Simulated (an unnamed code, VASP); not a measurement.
**Ba2Al3C in VASP and in the unnamed code**

```
CELL_PARAMETERS angstrom
5.38636 0.00000 0.00000
-2.69318 4.66473 0.00000
0.00000 0.00000 6.77309
ATOMIC_POSITIONS crystal
Ba 0.33333 0.66667 0.00000
Ba 0.66667 0.33333 0.00000
Al 0.50000 0.00000 0.50000
Al 0.50000 0.50000 0.50000
Al 0.00000 0.50000 0.50000
C 0.00000 0.00000 0.00000
```

Alike in both runs: functional r2SCAN; k mesh 6 × 6 × 4; occupations gaussian, width 0.1 eV; no spin polarisation.

The unnamed code relaxed the structure, and its values are those at the end. VASP's run is a single point on that final structure, the one shown.

|  | VASP | unnamed code |
| --- | --- | --- |
| version | VASP 6.6.1 | unnamed code |
| potentials or method | VASP PAW PBE potentials, release 64 (Ba_sv, Al, C) | scalar-relativistic, plane waves, PAW |
| plane-wave cutoff (eV) | 660 | 500 |
| valence electrons in the cell | 33 | 33 |

The unnamed code gave:

| Property | Result |
| --- | --- |
| gap on the k mesh at the Fermi level (eV) | none |
| pressure (GPa) | 0.0 |

Estimate VASP's values.

gap on the k mesh at the Fermi level (eV): none; pressure (GPa): 0.6.

VASP's potentials were made for PBE, not for r2SCAN. A gap of «none» marks a metal or a gap that the smearing closes. The functional is the same, so the differences come from potentials, cutoffs and numerics.

Spin-orbit coupling is off throughout.

Cost of the runs:

- unnamed code: 31 s of wall time on 1 thread of an Arm Neoverse V1, started by `dft run input.yaml --threads 1 --pin off --max-ram 2560MiB --backend cpu --events-out ev --progress --plain --runs-dir out`.

Each time is that of a single run on a shared host, so it is rough. The unnamed code's time covers its whole relaxation, of 2 steps. The unnamed code was a development build. These times show the scale of the cost.
